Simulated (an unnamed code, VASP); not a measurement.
# MgAl2C2 in VASP and in the unnamed code

```
Mg Al C
1.0
     3.37700    0.00000    0.00000
    -1.68850    2.92457    0.00000
     0.00000    0.00000    5.81700
Mg Al C
1 2 2
Direct
  0.99812 0.99721 0.99639
  0.32969 0.66991 0.33173
  0.67006 0.33086 0.66953
  0.34259 0.66538 0.71833
  0.66178 0.33853 0.28615
```

Alike in both runs: task single point; functional LDA; k mesh 4 × 4 × 2; occupations methfessel-paxton of order 1, width 0.01 eV; no spin polarisation.

```csv
,VASP,unnamed code
version,VASP 6.6.1,unnamed code
potentials or method,"VASP PAW LDA potentials, release 64 (Mg, Al, C), cutoff 600 eV","plane waves, PAW"
valence electrons in the cell,16,24
```

|  | VASP | unnamed code | unnamed code less VASP |
| --- | --- | --- | --- |
| rms of the force components (eV/Å) | 0.834 | 0.829 | -0.0054 |

LDA's correlation is that of Perdew and Zunger in VASP and of Perdew and Wang (1992) in the unnamed code. Atom by atom the forces differ by 0.008 eV/Å (rms over components). VASP's potentials hold 16 valence electrons a cell and the unnamed code's 24, so a difference there can come from the potentials and not from the codes.

The k mesh is coarse, so the values compare programs but aren't converged.
